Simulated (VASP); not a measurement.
# Si12N16O (a cell with a defect) in VASP: notebook, part 2 of 2

VASP 6.6.1. The steps go on from the part before.

## 4. Single point, PBE

File INCAR:

```
PREC = Accurate ; ENCUT = 520
EDIFF = 1E-6 ; ISMEAR = -1
SIGMA = 0.01 ; LREAL = Auto
LASPH = T ; NELM = 80
ALGO = Normal ; ISIF = 2
LWAVE = F ; LCHARG = T
GGA = PE ; LELF = T
LVHAR = T ; NELECT = 136.0
NBANDS = 87
```

File KPOINTS:

```
Automatic mesh
0
Gamma
  1 1 1
  0.25 0.25 0.25
```

File POSCAR:

```
Si12N16O
1.0
    7.6633883300      0.0000000000      0.0000000000
   -3.8316941700      6.6366889800      0.0000000000
    0.0000000000      0.0000000000      5.8522780000
Si N O
12 16 1
Direct
    0.2368674407      0.8352000548      0.3825349719
    0.4194835741      0.2457029409      0.1287078297
    0.8524931307      0.6448682487      0.0973933569
    0.1727948195      0.4080635703      0.3734096364
    0.5907847639      0.7685094202      0.3745228781
    0.7621860357      0.1838037015      0.1245890916
    0.1954673384      0.8412289647      0.8935915211
    0.3996436884      0.2343826876      0.6286651113
    0.8222973980      0.5835735277      0.6112681250
    0.1712215140      0.4208952700      0.8754457666
    0.5841680907      0.7714866578      0.8749876544
    0.7675081773      0.1741253814      0.6238543350
    0.3310224399      0.6692523958      0.3835438098
    0.6776510064      0.3553636470      0.1255360733
    0.9723699287      0.6738834701      0.3680423247
    0.3463857201      0.9877999436      0.1432790787
    0.6466970209      0.6894168182      0.1235790576
    0.3318965463      0.3076511505      0.3764674200
    0.0291263038      0.3312219401      0.1267277460
    0.7043143970      0.0314322399      0.3740755309
    0.3277543455      0.6800020332      0.8760380146
    0.6564538399      0.3245540067      0.6131974592
    0.9645598324      0.6045909356      0.8441090803
    0.2887519650      0.9750886352      0.6335614952
    0.6697816028      0.7001611819      0.6253499919
    0.3318838500      0.3108024206      0.8787572976
    0.0302369697      0.3227169461      0.6208223533
    0.7017049445      0.0352790376      0.8741471270
    0.0148168358     -0.1044401813      0.0076824785
```

Run with:

```console
cat potpaw_PBE.64/Si/POTCAR potpaw_PBE.64/N/POTCAR potpaw_PBE.64/O/POTCAR > POTCAR
mpirun -np 1 vasp_std > vasp.out
```

Wall time 10 min (1 thread of Intel Xeon 8259CL, shared host); peak memory 0.47 GiB.

The run converged. Its results:

```yaml
Free_energy: -217.0795 eV
Largest_force: 0.176 eV/Å
```

Forces on the atoms (eV/Å):
```
Si  -0.118 -0.123 -0.007
Si  -0.052  0.094 -0.002
Si   0.055 -0.095 -0.022
Si  -0.026  0.009  0.015
Si   0.036 -0.089  0.020
Si   0.106  0.073 -0.052
Si   0.043 -0.171 -0.008
Si  -0.018  0.106 -0.035
Si   0.018 -0.044 -0.012
Si  -0.072 -0.025 -0.008
Si   0.063 -0.050  0.015
Si   0.103  0.093 -0.025
N   -0.013  0.004  0.051
N    0.022  0.030 -0.099
N    0.106  0.106  0.004
N    0.012 -0.046 -0.052
N   -0.013 -0.011  0.038
N    0.017 -0.043 -0.005
N   -0.078 -0.093  0.034
N   -0.014  0.082  0.050
N   -0.085  0.030  0.090
N    0.005  0.028 -0.097
N    0.108  0.088  0.075
N    0.005 -0.107  0.025
N   -0.063  0.037  0.016
N    0.046  0.007 -0.036
N   -0.051 -0.083  0.035
N   -0.053  0.068  0.040
O   -0.089  0.125 -0.050
```

Levels at points of the mesh, in eV from the Fermi level:
| k point | band 66 | band 67 | band 68 | band 69 | band 70 | band 71 |
| --- | --- | --- | --- | --- | --- | --- |
| (0.25, 0.25, 0.25) | -1.22 | -0.85 | -0.31 | 3.63 | 4.07 | 4.33 |

Caveat: the cell carries a net charge on a neutralising background, which shifts energy and pressure; the cell is charged against a uniform background, so pressure and absolute levels hang on convention.

## 5. Single point, PBE

File INCAR:

```
SYSTEM = Si12N16O
  PREC = Accurate
  ENCUT = 520
  EDIFF = 1E-7
  ISMEAR = -1
  SIGMA = 0.01
  LREAL = Auto
  LASPH = .True.
  NELM = 100
  ALGO = Normal
  ISIF = 2
  LWAVE = .False.
  LCHARG = .True.
  GGA = PE
  LELF = .True.
  LVHAR = .True.
  NELECT = 136.0
  NBANDS = 87
```

KPOINTS is that of step 4.

File POSCAR:

```
Si12N16O
1.0
    7.6633883300      0.0000000000      0.0000000000
   -3.8316941700      6.6366889800      0.0000000000
    0.0000000000      0.0000000000      5.8522780000
Si N O
12 16 1
Direct
    0.2334280119      0.8273093732      0.3797917666
    0.4143963297      0.2348535549      0.1278006616
    0.8246732524      0.5902679803      0.1188287706
    0.1784225541      0.4106466354      0.3722962238
    0.5945124023      0.7625385211      0.3709864774
    0.7743112212      0.1703616070      0.1182922274
    0.1485809618      0.8961807639      0.8936634589
    0.4098026360      0.2348978541      0.6224311285
    0.8244817169      0.5844604157      0.6184458428
    0.1869527979      0.4149177411      0.8730424289
    0.5893046841      0.7624172257      0.8712386869
    0.7730075210      0.1681939599      0.6221066395
    0.3363999637      0.6704242151      0.3768079712
    0.6723681885      0.3296096904      0.1285451580
    0.9709302302      0.6630010858      0.3695109836
    0.3149855400      0.9747342417      0.1361830385
    0.6596020202      0.6838485295      0.1244758024
    0.3420379240      0.3135551487      0.3734634616
    0.0358090175      0.3365530623      0.1234293723
    0.7054146623      0.0254465744      0.3699000628
    0.3416931820      0.6606384619      0.8636537772
    0.6674935737      0.3243227167      0.6153427776
    0.9630055182      0.6386937843      0.8671659139
    0.2778993378      0.9742297732      0.6259466826
    0.6788269433      0.7002000567      0.6183870623
    0.3508682707      0.3095771108      0.8749136661
    0.0349082188      0.3235645073      0.6214380110
    0.6939728135      0.0277718303      0.8692536479
    0.0081710128     -0.0178968760     -0.0311051526
```

Run with:

```console
cat potpaw_PBE.64/Si/POTCAR potpaw_PBE.64/N/POTCAR potpaw_PBE.64/O/POTCAR > POTCAR
mpirun -np 1 vasp_std > vasp.out
```

Run time: 11 min. Hardware: 1 thread of Intel Xeon 8259CL, shared host; peak memory 0.46 GiB.

The run converged. Its results:

| Quantity | Value |
| --- | --- |
| Free energy | -216.7266 eV |
| Largest force | 0.387 eV/Å |

Forces in eV/Å, atoms in the order of the input:
```
Si  -0.089 -0.119 -0.007
Si  -0.006  0.084  0.023
Si   0.052 -0.070  0.039
Si  -0.049  0.029 -0.022
Si   0.054 -0.100  0.020
Si   0.116  0.080 -0.024
Si   0.144 -0.248 -0.093
Si   0.020  0.124 -0.030
Si   0.025 -0.003  0.023
Si  -0.048  0.014  0.048
Si   0.019 -0.071  0.021
Si   0.089  0.085 -0.014
N    0.000 -0.031  0.028
N    0.009 -0.007 -0.064
N    0.099  0.091  0.007
N   -0.084 -0.019 -0.083
N   -0.010  0.047  0.128
N    0.026 -0.056  0.025
N   -0.105 -0.127  0.027
N   -0.024  0.091  0.052
N   -0.030 -0.010  0.118
N    0.018  0.037 -0.044
N    0.031  0.185  0.051
N    0.088 -0.094 -0.003
N   -0.085  0.001 -0.007
N    0.058 -0.012 -0.053
N   -0.105 -0.074  0.067
N   -0.016  0.062  0.082
O   -0.199  0.111 -0.312
```

Levels at points of the mesh, in eV from the Fermi level:
| k point | band 64 | band 65 | band 66 | band 67 | band 68 | band 69 | band 70 | band 71 | band 72 | band 73 |
| --- | --- | --- | --- | --- | --- | --- | --- | --- | --- | --- |
| (0.25, 0.25, 0.25) | -1.47 | -0.97 | -0.70 | -0.53 | -0.31 | 3.96 | 4.24 | 4.41 | 4.50 | 4.62 |

Caveat: the cell carries a net charge on a neutralising background, which shifts energy and pressure; the cell is charged against a uniform background, so pressure and absolute levels hang on convention.

## 6. Single point, PBE

File INCAR:

```
PREC = Accurate
ENCUT = 520
EDIFF = 1E-7
ISMEAR = -1
SIGMA = 0.01
LREAL = Auto
LASPH = True
NELM = 80
ALGO = Normal
ISIF = 2
LWAVE = False
LCHARG = False
GGA = PE
NELECT = 136.0
NBANDS = 87
```

KPOINTS is that of step 5.

File POSCAR:

```
Si12N16O
1.0
    7.6633883300      0.0000000000      0.0000000000
   -3.8316941700      6.6366889800      0.0000000000
    0.0000000000      0.0000000000      5.8522780000
Si N O
12 16 1
Direct
    0.2360201070      0.8280422688      0.3723370626
    0.4095164441      0.2346783170      0.1302530399
    0.8247305506      0.5856358512      0.1345380380
    0.1763274128      0.4081923996      0.3767486780
    0.5935443553      0.7626670491      0.3766411985
    0.7718003661      0.1686509649      0.1275805763
    0.1569062663      0.8888427675      0.8591005075
    0.4145390294      0.2357439086      0.6256141626
    0.8275869939      0.5964871959      0.6355250041
    0.1849518826      0.4146795199      0.8744883616
    0.5869259660      0.7624707162      0.8759330982
    0.7711785172      0.1713071086      0.6312586313
    0.3350178917      0.6678706827      0.3679264724
    0.6674564804      0.3257773577      0.1409461410
    0.9722480112      0.6670892690      0.3833736196
    0.2851187820      0.9737347975      0.1255359024
    0.6756684883      0.6988686699      0.1289706333
    0.3382188782      0.3094228170      0.3789382528
    0.0340175712      0.3228206123      0.1265881423
    0.7039674023      0.0255577744      0.3789432081
    0.3386082659      0.6618911950      0.8746561595
    0.6729371844      0.3335756741      0.6276805374
    0.9641267596      0.6341520618      0.8879432932
    0.3219020042      0.9763803938      0.6154953678
    0.6587887787      0.6849633927      0.6239683077
    0.3495825047      0.3102631457      0.8781216477
    0.0332804949      0.3332657303      0.6246499226
    0.6944011196      0.0279642455      0.8796002172
    0.0128278097     -0.0269738420     -0.2147708978
```

Potentials or basis: VASP PAW PBE potentials, release 64 (Si, N, O).

Run with:

```console
cat potpaw_PBE.64/Si/POTCAR potpaw_PBE.64/N/POTCAR potpaw_PBE.64/O/POTCAR > POTCAR
mpirun -np 1 vasp_std > vasp.out
```

It took 11 min on 1 thread of Intel Xeon 8259CL, shared host; peak memory 0.47 GiB.

The run converged. Its results:

- Free energy: -216.7105 eV
- Largest force: 0.252 eV/Å

Forces in eV/Å, atoms in the order of the input:
```
Si  -0.095 -0.118 -0.001
Si  -0.004  0.102 -0.026
Si  -0.014  0.016 -0.010
Si  -0.020  0.022 -0.037
Si   0.057 -0.099  0.026
Si   0.125  0.086 -0.029
Si  -0.093 -0.109  0.080
Si  -0.056  0.092 -0.029
Si   0.058 -0.217 -0.033
Si  -0.055 -0.003  0.015
Si   0.063 -0.049  0.017
Si   0.124  0.070 -0.052
N   -0.010  0.018  0.065
N    0.014 -0.031 -0.087
N    0.109  0.071 -0.053
N   -0.004 -0.015 -0.011
N    0.008 -0.014  0.071
N    0.056  0.020 -0.048
N   -0.106 -0.061  0.027
N   -0.030  0.096  0.020
N   -0.021  0.001  0.091
N    0.053  0.007 -0.102
N    0.026  0.134 -0.135
N   -0.067 -0.152 -0.016
N   -0.029  0.077 -0.058
N    0.068 -0.010  0.030
N   -0.056 -0.104  0.070
N    0.002  0.080  0.003
O   -0.103  0.092  0.211
```

Levels at points of the mesh, in eV from the Fermi level:
```tsv
k point	band 66	band 67	band 68	band 69	band 70	band 71
(0.25, 0.25, 0.25)	-0.82	-0.67	-0.37	3.87	4.26	4.31
```

Caveat: the cell carries a net charge on a neutralising background, which shifts energy and pressure; the cell is charged against a uniform background, so pressure and absolute levels hang on convention.
